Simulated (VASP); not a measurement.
Here is a VASP 6.6.1 calculation.

File INCAR:

```
SYSTEM = TaN
PREC = Accurate
ENCUT = 700
EDIFF = 1E-6
ISMEAR = 0
SIGMA = 0.15
LREAL = .False.
LASPH = .True.
NELM = 120
ALGO = Normal
ISIF = 2
LWAVE = .False.
LCHARG = .True.
GGA = PS
LELF = .True.
LVHAR = .True.
NBANDS = 36
GGA_COMPAT = .False.
```

KPOINTS

```
regular mesh
0
Gamma
  12 12 18
  0 0 0
```

The input POSCAR:

```
TaN
1.0
    5.3517882112      0.0000000000      0.0000000000
   -2.6758941056      4.6347845466      0.0000000000
    0.0000000000      0.0000000000      2.7465875889
Ta N
3 3
Direct
    0.0000000000      0.0000000000      0.0000000000
    0.3333333333      0.6666666667      0.5000000000
    0.6666666667      0.3333333333      0.5000000000
    0.5000000000      0.0000000000      0.0000000000
    0.5000000000      0.5000000000      0.0000000000
    0.0000000000      0.5000000000      0.0000000000
```

Potentials or basis: VASP PAW PBE potentials, release 64 (Ta_sv_GW, N).

Command:

```bash
$ cat potpaw_PBE.64/Ta_sv_GW/POTCAR potpaw_PBE.64/N/POTCAR > POTCAR
$ mpirun -np 1 vasp_std > vasp.out
```

Problem. Estimate the band gap on the k mesh.

Solution. Zero (bands 27 and 28 overlap by 2.44 eV).

Problem. Predict the pressure.

Solution. 8.5 GPa.

Stress tensor (GPa, compression positive):
```
-5.68  0.00  0.00
 0.00 -5.68  0.00
 0.00  0.00 36.95
```

Caveat: the stress differs along the axes, from -6 to 37 GPa; the PAW data sets were made with another functional, which shifts forces and pressure a little; spin-orbit coupling is left out, which moves the levels of the heavy elements.

Cost: the PBEsol single point behind this (6 atoms in its input) took 14 min of wall time on one MPI rank of Intel Xeon Platinum 8488C (Sapphire Rapids). The host was shared with other jobs, which can slow a run.
